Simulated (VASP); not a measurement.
# Y5Tl2ZnSn (P4/mmm) in VASP: a series of runs

Runs on Y5Tl2ZnSn. Level: PBE. Tasks: relaxation of cell and atoms, single point.

Everything below comes from runs of VASP 6.6.1. Logs are shortened: lines on timing, memory, paths and dates and some standing lists are left out, and cuts for length are marked.

## Step 1: The cell of the first run

The structure is tetragonal, space group P4/mmm (No. 123). The conventional cell has a = 4.643 Å, b = 4.643 Å, c = 9.098 Å, α = 90.00°, β = 90.00°, γ = 90.00°. Y (site symmetry 4/mmm) has 2 Tl at 2.37 Å within 3.1 Å. Within 3.1 Å of Y (site symmetry 2mm) lie 2 Tl at 2.36 Å and 2 Zn at 2.91 Å. Zn (site symmetry 4/mmm) has 8 Y at 2.91 Å and 8 Tl at 3.94 Å within 4.0 Å. Within 3.1 Å of Tl (site symmetry 4mm) lie 5 Y at 2.36 to 2.37 Å. Sn (site symmetry 4/mmm) has 12 Y at 3.28 to 3.64 Å and 8 Tl at 4.05 Å within 4.3 Å.

The cell was generated, and may not be a known phase.

## Step 2: Relaxation of cell and atoms, PBE

Input file INCAR:

```
SYSTEM = Y5Tl2ZnSn
  PREC = Accurate
  ENCUT = 600
  EDIFF = 1E-7
  ISMEAR = 0
  SIGMA = 0.1
  LREAL = .FALSE.
  LASPH = .TRUE.
  NELM = 100
  ALGO = Normal
  ISIF = 3
  LWAVE = .FALSE.
  LCHARG = .FALSE.
  GGA = PE
  IBRION = 2
  NSW = 90
  EDIFFG = -0.04
```

Input file KPOINTS:

```
regular mesh
0
G
  4 4 2
  0 0 0
```

Input file POSCAR:

```
Y5Tl2ZnSn
1.0
    4.6429557800      0.0000000000      0.0000000000
    0.0000000000      4.6429557800      0.0000000000
    0.0000000000      0.0000000000      9.0984272400
Y Zn Tl Sn
5 1 2 1
Direct
    0.0000000000      0.0000000000      0.0000000000
    0.0000000000      0.5000000000      0.6924269800
    0.5000000000      0.0000000000      0.6924269800
    0.0000000000      0.5000000000      0.3075730200
    0.5000000000      0.0000000000      0.3075730200
    0.5000000000      0.5000000000      0.5000000000
    0.0000000000      0.0000000000      0.7394909900
    0.0000000000      0.0000000000      0.2605090100
    0.5000000000      0.5000000000      0.0000000000
```

Potentials or basis: VASP PAW PBE potentials, release 64 (Y_sv, Zn, Tl_d, Sn_d).

Launch:

```
$ cat potpaw_PBE.64/Y_sv/POTCAR potpaw_PBE.64/Zn/POTCAR potpaw_PBE.64/Tl_d/POTCAR potpaw_PBE.64/Sn_d/POTCAR > POTCAR
$ mpirun -np 1 vasp_std > vasp.out
```

OUTCAR:

```text
SYSTEM = Y5Tl2ZnSn
   PREC = Accurate
   ENCUT = 600
   EDIFF = 1E-7
   ISMEAR = 0
   LREAL = .FALSE.
   LASPH = .TRUE.
   NELM = 100
   ISIF = 3
   GGA = PE
   IBRION = 2
   NSW = 90
   EDIFFG = -0.04

 ion  position               nearest neighbor table
   1  0.000  0.000  0.000-   7 2.37   8 2.37   9 3.28   9 3.28   9 3.28   9 3.28   4 3.64   2 3.64
                             4 3.64   5 3.64   3 3.64   5 3.64   2 3.64   3 3.64
   2  0.000  0.500  0.692-   7 2.36   7 2.36   6 2.91   6 2.91   3 3.28   3 3.28   3 3.28   3 3.28
                             4 3.50   1 3.64   1 3.64   9 3.64   9 3.64
   3  0.500  0.000  0.692-   7 2.36   7 2.36   6 2.91   6 2.91   2 3.28   2 3.28   2 3.28   2 3.28
                             5 3.50   1 3.64   1 3.64   9 3.64   9 3.64
   4  0.000  0.500  0.308-   8 2.36   8 2.36   6 2.91   6 2.91   5 3.28   5 3.28   5 3.28   5 3.28
                             2 3.50   1 3.64   1 3.64   9 3.64   9 3.64
   5  0.500  0.000  0.308-   8 2.36   8 2.36   6 2.91   6 2.91   4 3.28   4 3.28   4 3.28   4 3.28
                             3 3.50   1 3.64   1 3.64   9 3.64   9 3.64
   6  0.500  0.500  0.500-   2 2.91   3 2.91   4 2.91   5 2.91   3 2.91   5 2.91   2 2.91   4 2.91

   7  0.000  0.000  0.739-   2 2.36   3 2.36   2 2.36   3 2.36   1 2.37
   8  0.000  0.000  0.261-   4 2.36   5 2.36   4 2.36   5 2.36   1 2.37
   9  0.500  0.500  0.000-   1 3.28   1 3.28   1 3.28   1 3.28   5 3.64   2 3.64   3 3.64   5 3.64
                             3 3.64   2 3.64   4 3.64   4 3.64

  LATTYP: Found a simple tetragonal cell.
 ALAT       =     4.6429557800
 C/A-ratio  =     1.9596196197

  Lattice vectors:

 A1 = (   4.6429557800,   0.0000000000,   0.0000000000)
 A2 = (   0.0000000000,   4.6429557800,   0.0000000000)
 A3 = (   0.0000000000,   0.0000000000,   9.0984272400)

Analysis of symmetry for initial positions (statically):
=====================================================================
 Subroutine PRICEL returns:
 Original cell was already a primitive cell.

 Routine SETGRP: Setting up the symmetry group for a
 simple tetragonal supercell.

 Subroutine GETGRP returns: Found 16 space group operations
 (whereof 16 operations were pure point group operations)
 out of a pool of 16 trial point group operations.

The static configuration has the point symmetry D_4h.

Analysis of symmetry for dynamics (positions and initial velocities):
=====================================================================
 Subroutine PRICEL returns:
 Original cell was already a primitive cell.

 Routine SETGRP: Setting up the symmetry group for a
 simple tetragonal supercell.

 Subroutine GETGRP returns: Found 16 space group operations
 (whereof 16 operations were pure point group operations)
 out of a pool of 16 trial point group operations.

The dynamic configuration has the point symmetry D_4h.

 Subroutine INISYM returns: Found 16 space group operations
 (whereof 16 operations are pure point group operations),
 and found     1 'primitive' translations

----------------------------------------------------------------------------------------
[... 87 lines left out ...]
   ICHARG =      2    charge: 1-file 2-atom 10-const
   ISPIN  =      1    spin polarized calculation?
   LNONCOLLINEAR =      F non collinear calculations
   LSORBIT =      F    spin-orbit coupling
   LASPH  =      T    aspherical Exc in radial PAW
   ENCUT  =  600.0 eV  44.10 Ry    6.64 a.u.   9.27  9.27 18.17*2*pi/ulx,y,z
   NELM   =    100;   NELMIN=  2; NELMDL= -5     # of ELM steps
   EDIFF  = 0.1E-06   stopping-criterion for ELM
   LREAL  =      F    real-space projection
   EDIFFG = -.4E-01   stopping-criterion for IOM
   NSW    =     90    number of steps for IOM
   IBRION =      2    ionic relax: 0-MD 1-quasi-New 2-CG
   NFREE  =      1    steps in history (QN), initial steepest desc. (CG)
   ISIF   =      3    stress and relaxation
   ISYM   =      2    0-nonsym 1-usesym 2-fastsym
   POTIM  = 0.5000    time-step for ionic-motion
   TEBEG  =    0.0;   TEEND  =   0.0 temperature during run
   PSTRESS=    0.0 pullay stress
   NELECT =     107.0000    total number of electrons
   NUPDOWN=      -1.0000    fix difference up-down
   EMIN   =  10.00;   EMAX   =-10.00  energy-range for DOS
   EFERMI =   0.00;   METHOD = LEGACY
   ISMEAR =     0;   SIGMA  =   0.10  broadening in eV -4-tet -1-fermi 0-gaus
   EFERMI_NEDOS =   21; number of points for ismear=-14 and -15
   IALGO  =     38    algorithm
   IMIX   =      4    mixing-type and parameters
     AMIX     =   0.40;   BMIX     =  1.00
     AMIX_MAG =   1.60;   BMIX_MAG =  1.00
  volume/ion in A,a.u.               =      21.79       147.07
  Fermi-wavevector in a.u.,A,eV,Ry     =   1.337676  2.527841 24.345955  1.789377
  Thomas-Fermi vector in A             =   2.466206
   LORBIT       =      0    0 simple, 1 ext, 2 COOP (PROOUT), +10 PAW based schemes
   GGA     = PE    functional components
   LHFCALC =     F    Hartree Fock is set to
   AEXX    =    0.0000 exact exchange contribution
   IVDW    =     0    specifies the selected vdW correction
   LEPSILON=     F    determine dielectric tensor
   LRPA    =     F    only Hartree local field effects (RPA)
 conjugate gradient relaxation of ions
 non-spin polarized calculation
 Gauss-broadening in eV      SIGMA  =   0.10
  energy-cutoff  :      600.00
  volume of cell :      196.14
 maximum number of plane-waves:      6561
 NGX is ok and might be reduce to    40

--------------------------------------- Ionic step        1  -------------------------------------------

 number of electron     106.9999994 magnetization

 Free energy of the ion-electron system (eV)
  ---------------------------------------------------
  ext. energy  EPLUGINS =         0.00000000
  ---------------------------------------------------
  free energy    TOTEN  =       -21.82571998 eV

  energy without entropy =      -21.76684576  energy(sigma->0) =      -21.79628287

 E-fermi :   6.3051     XC(G=0): -10.9849

 val. band max:        6.2929619026   @ k =   0.5000   0.2500   0.0000
 cond. band min:       6.3102398661   @ k =   0.2500   0.0000   0.0000
 fundamental gap:      0.0172779634
 Fermi energy:         6.3050892259
[... 1738 lines left out ...]
     63       7.1653      0.00000
     64       7.1653      0.00000

[... ionic steps 4 to 37 ...]

--------------------------------------- Ionic step       38  -------------------------------------------

 number of electron     107.0000029 magnetization

------------------------ aborting loop because EDIFF is reached ----------------------------------------
[... 81 lines left out ...]
--------------------------------------- Ionic step       40  -------------------------------------------

 number of electron     107.0000026 magnetization

 Free energy of the ion-electron system (eV)
  ---------------------------------------------------
  ext. energy  EPLUGINS =         0.00000000
  ---------------------------------------------------
  free energy    TOTEN  =       -41.67509482 eV

  energy without entropy =      -41.63185083  energy(sigma->0) =      -41.65347282

 E-fermi :   3.8854     XC(G=0):  -9.3916

 val. band max:        3.8525455542   @ k =   0.5000   0.2500   0.5000
 cond. band min:       3.9297972055   @ k =   0.2500   0.0000   0.0000
 fundamental gap:      0.0772516512
 Fermi energy:         3.8854402131
[... 838 lines left out ...]
  FREE ENERGIE OF THE ION-ELECTRON SYSTEM (eV)
  ---------------------------------------------------
  free  energy   TOTEN  =       -41.6750948171 eV

  energy  without entropy=      -41.6318508270  energy(sigma->0) =      -41.65347282

 reached required accuracy - stopping structural energy minimisation
```

OSZICAR:

```text
N       E                     dE             d eps       ncg     rms          rms(c)
DAV:   1     0.123209469367E+04    0.12321E+04   -0.55907E+04  1560   0.215E+03
DAV:   2     0.140373742819E+03   -0.10917E+04   -0.10627E+04  1544   0.619E+02
DAV:   3    -0.474254367538E+01   -0.14512E+03   -0.13979E+03  1832   0.181E+02
DAV:   4    -0.222410787034E+02   -0.17499E+02   -0.17064E+02  2464   0.457E+01
[... 538 lines left out ...]
DAV:   7    -0.416750960404E+02    0.13158E-05   -0.12549E-05  2320   0.978E-03    0.658E-03
DAV:   8    -0.416750955822E+02    0.45823E-06   -0.13457E-06  1840   0.401E-03    0.303E-03
DAV:   9    -0.416750946622E+02    0.91993E-06   -0.23423E-07  1400   0.248E-03    0.114E-03
DAV:  10    -0.416750947992E+02   -0.13699E-06   -0.36893E-08   992   0.954E-04    0.672E-04
DAV:  11    -0.416750948171E+02   -0.17848E-07   -0.10204E-08   936   0.533E-04
  40 F= -.41675095E+02 E0= -.41653473E+02  d E =-.101587E-02
```

Run time: 1.6 h. Hardware: 1 thread of Intel Xeon Platinum 8488C (Sapphire Rapids), shared host; peak memory 0.53 GiB.

What came out:

```
Free energy                           : -41.6751 eV
Relaxed volume                        : 31.51 Å³/atom
Relaxed cell                          : a = 5.659 Å, b = 5.659 Å, c = 8.856 Å, α = 90.00°, β = 90.00°, γ = 90.00°
Space group after relaxing (to 0.1 Å) : P4/mmm (No. 123)
Energy gained by relaxing             : 2205.5 meV/atom
Ionic steps                           : 40
Pressure after relaxing               : 0.0 GPa
Largest force after relaxing          : 0.007 eV/Å
Band gap on the k mesh                : zero (an odd number of electrons rules out a gap without spin polarisation)
```

Forces in eV/Å, atoms in the order of the input:
```
Y    0.000  0.000  0.000
Y    0.000  0.000 -0.001
Y    0.000  0.000 -0.001
Y    0.000  0.000  0.001
Y    0.000  0.000  0.001
Zn   0.000  0.000  0.000
Tl   0.000  0.000  0.007
Tl   0.000  0.000 -0.007
Sn   0.000  0.000  0.000
```

The path:
| step | energy change (eV) | largest force (eV/Å) | pressure (GPa) | volume (Å³) |
| --- | --- | --- | --- | --- |
| 1 | 0.0000 | 2.2173 | 58.23 | 196.14 |
| 2 | -10.6528 | 0.2897 | -6.51 | 514.23 |
| 3 | -16.5450 | 0.9959 | -0.66 | 330.81 |
| 4 | -16.5469 | 1.0113 | -0.29 | 327.66 |
| 5 | -16.7208 | 1.1223 | -0.27 | 324.63 |
| 6 | -17.2080 | 1.5491 | -0.11 | 315.06 |
| 7 | -17.1503 | 2.2384 | 1.16 | 293.79 |
| 8 | -17.3908 | 2.0814 | 0.34 | 306.16 |
| 9 | -17.3998 | 2.2108 | 0.53 | 302.48 |
| 10 | -17.4607 | 2.0998 | 0.47 | 301.75 |
| 11 | -17.6104 | 1.7533 | 0.34 | 299.55 |
| 12 | -17.7068 | 1.9592 | 0.35 | 295.04 |
| 13 | -17.8930 | 1.7955 | 0.22 | 295.12 |
| 14 | -18.2652 | 1.3600 | -0.08 | 295.31 |
| 15 | -18.3219 | 1.7685 | -0.22 | 295.46 |
| 16 | -18.3953 | 1.1308 | -0.24 | 295.44 |
| 17 | -18.5300 | 0.9650 | -0.32 | 294.62 |
| 18 | -18.8516 | 0.6280 | -0.44 | 292.14 |
| 19 | -19.1061 | 0.8149 | -0.13 | 287.06 |
| 20 | -19.2089 | 0.5046 | -0.01 | 284.72 |
| 21 | -19.3893 | 0.3428 | 0.54 | 278.53 |
| 22 | -19.3055 | 3.3745 | 3.01 | 266.10 |
| 23 | -19.4546 | 0.9492 | 1.08 | 274.94 |
| 24 | -19.4665 | 1.5899 | 1.61 | 272.05 |
| 25 | -19.5042 | 1.5722 | 1.56 | 272.28 |
| 26 | -19.6026 | 1.5199 | 1.38 | 272.96 |
| 27 | -19.6967 | 1.4002 | 1.21 | 274.17 |
| 28 | -19.7531 | 0.9701 | 0.77 | 276.46 |
| 29 | -19.8067 | 0.1763 | -0.13 | 282.12 |
| 30 | -19.8146 | 0.1536 | -0.07 | 281.87 |
| 31 | -19.8318 | 0.1155 | 0.10 | 281.09 |
| 32 | -19.8302 | 0.1253 | 0.54 | 279.44 |
| 33 | -19.8377 | 0.0943 | 0.29 | 280.36 |
| 34 | -19.8411 | 0.0902 | 0.03 | 282.11 |
| 35 | -19.8417 | 0.0880 | -0.12 | 283.16 |
| 36 | -19.8438 | 0.0745 | -0.10 | 283.14 |
| 37 | -19.8477 | 0.0717 | -0.01 | 283.08 |
| 38 | -19.8447 | 0.1735 | 0.16 | 282.96 |
| 39 | -19.8484 | 0.1022 | 0.04 | 283.05 |
| 40 | -19.8494 | 0.0071 | -0.05 | 283.56 |

Final structure:
```
Y Zn Tl Sn
1.0
     5.65854    0.00000    0.00000
     0.00000    5.65854    0.00000
     0.00000    0.00000    8.85595
Y Zn Tl Sn
5 1 2 1
Direct
  0.00000 0.00000 0.00000
  0.00000 0.50000 0.78486
  0.50000 0.00000 0.78486
  0.00000 0.50000 0.21515
  0.50000 0.00000 0.21515
  0.50000 0.50000 0.50000
  0.00000 0.00000 0.65608
  0.00000 0.00000 0.34392
  0.50000 0.50000 0.00000
```

Levels at points of the mesh, in eV from the Fermi level:
| k point | band 49 | band 50 | band 51 | band 52 | band 53 | band 54 | band 55 | band 56 | band 57 | band 58 |
| --- | --- | --- | --- | --- | --- | --- | --- | --- | --- | --- |
| (0.00, 0.00, 0.00) | -1.10 | -1.10 | -0.99 | -0.82 | -0.67 | 0.28 | 0.28 | 0.29 | 0.43 | 0.43 |
| (0.50, 0.00, 0.00) | -0.99 | -0.96 | -0.60 | -0.37 | 0.07 | 0.20 | 0.36 | 0.38 | 0.63 | 0.63 |
| (0.50, 0.50, 0.00) | -1.89 | -1.25 | -1.23 | -1.23 | -0.18 | 0.31 | 0.33 | 0.33 | 0.41 | 1.17 |
| (0.00, 0.00, 0.50) | -1.15 | -0.99 | -0.87 | -0.66 | -0.50 | 0.17 | 0.26 | 0.31 | 0.31 | 0.34 |
| (0.50, 0.00, 0.50) | -1.27 | -1.06 | -1.03 | -0.36 | -0.12 | -0.05 | 0.26 | 0.31 | 0.35 | 0.44 |
| (0.50, 0.50, 0.50) | -1.57 | -0.84 | -0.35 | -0.35 | -0.34 | -0.17 | 0.04 | 0.04 | 0.33 | 1.00 |

Caveat: the volume moved by over 15 % at a fixed basis, so the end points are rough; spin-orbit coupling is left out, which moves the levels of the heavy elements.

## Step 3: Single point, PBE

Input file INCAR:

```
SYSTEM = Y5Tl2ZnSn
PREC = Accurate
ENCUT = 520
EDIFF = 1E-6
ISMEAR = 0
SIGMA = 0.1
LREAL = .False.
LASPH = .True.
NELM = 100
ALGO = Normal
ISIF = 2
LWAVE = .False.
LCHARG = .True.
GGA = PE
LELF = .True.
LVHAR = .True.
NBANDS = 64
```

Input file KPOINTS:

```
Automatic mesh
0
Gamma
  4 4 2
  0 0 0
```

POSCAR is that of step 2.

Potentials or basis: VASP PAW PBE potentials, release 64 (Y_sv, Zn, Tl_d, Sn_d).

Launch:

```
$ cat potpaw_PBE.64/Y_sv/POTCAR potpaw_PBE.64/Zn/POTCAR potpaw_PBE.64/Tl_d/POTCAR potpaw_PBE.64/Sn_d/POTCAR > POTCAR
$ mpirun -np 1 vasp_std > vasp.out
```

Wall time 2 min (1 thread of Intel Xeon Platinum 8488C (Sapphire Rapids), shared host); peak memory 0.38 GiB.

The run converged. Its results:

| Quantity | Value |
| --- | --- |
| Free energy | -21.8249 eV |
| Pressure | 58.2 GPa |
| Largest force | 2.218 eV/Å |
| Band gap on the k mesh | zero (an odd number of electrons rules out a gap without spin polarisation) |

Forces in eV/Å, atoms in the order of the input:
```
Y    0.000  0.000  0.000
Y    0.000  0.000 -2.218
Y    0.000  0.000 -2.218
Y    0.000  0.000  2.218
Y    0.000  0.000  2.218
Zn   0.000  0.000  0.000
Tl   0.000  0.000 -2.140
Tl   0.000  0.000  2.140
Sn   0.000  0.000  0.000
```

Stress tensor (GPa, compression positive):
```
68.16  0.00  0.00
 0.00 68.16  0.00
 0.00  0.00 38.34
```

Levels at points of the mesh, in eV from the Fermi level:
```
           k point  band 50  band 51  band 52  band 53  band 54  band 55  band 56  band 57
(0.00, 0.00, 0.00)    -0.30    -0.25    -0.25    -0.16     0.41     0.45     0.45     0.68
(0.50, 0.00, 0.00)    -0.78    -0.67    -0.31    -0.11     0.06     0.39     0.50     0.66
(0.50, 0.50, 0.00)    -1.40    -0.99    -0.99    -0.08    -0.03    -0.03     0.72     1.18
(0.00, 0.00, 0.50)    -0.49    -0.37    -0.04     0.02     0.34     0.34     0.45     0.63
(0.50, 0.00, 0.50)    -0.86    -0.44    -0.35    -0.34    -0.34    -0.23    -0.13     1.08
(0.50, 0.50, 0.50)    -1.31    -0.86    -0.86    -0.60    -0.16    -0.16     0.69     0.85
```

Caveat: the stress differs along the axes, from 38 to 68 GPa; spin-orbit coupling is left out, which moves the levels of the heavy elements; forces of over 1 eV/Å act on the atoms, so gaps and moduli don't describe the material at rest.

The gap in the log of VASP goes by the Fermi energy; the results here count the filled bands.